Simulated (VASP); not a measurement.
Here is a VASP 6.6.1 calculation.

The input INCAR:

```
ALGO = Normal
EDIFF = 1E-8
ENCUT = 520
GGA = PE
ISIF = 2
ISMEAR = -1
LASPH = T
LCHARG = F
LEFG = T
LREAL = F
LWAVE = F
NBANDS = 16
NELM = 80
PREC = Accurate
SIGMA = 0.05
```

KPOINTS

```
k-points
0
Gamma
  11 11 11
```

Contents of POSCAR:

```
Cs
1.0
    0.0000000000      5.7337313891      5.7337313891
    5.7337313891      0.0000000000      5.7337313891
    5.7337313891      5.7337313891      0.0000000000
Cs
2
Direct
    0.0000000000      0.0000000000      0.0000000000
    0.2500000000      0.2500000000      0.2500000000
```

Potentials or basis: VASP PAW PBE potentials, release 64 (Cs_sv).

The run is started by

```console
$ cat potpaw_PBE.64/Cs_sv/POTCAR > POTCAR
$ mpirun -np 1 vasp_std > vasp.out
```

Problem. Estimate the pressure.

Solution. 0.0 GPa.

Timing: the VASP run behind this (2 atoms in its input) took 2.8 min (wall time) on one MPI rank of Intel Xeon 6975P-C (Granite Rapids). The host was shared, so the time is rough.
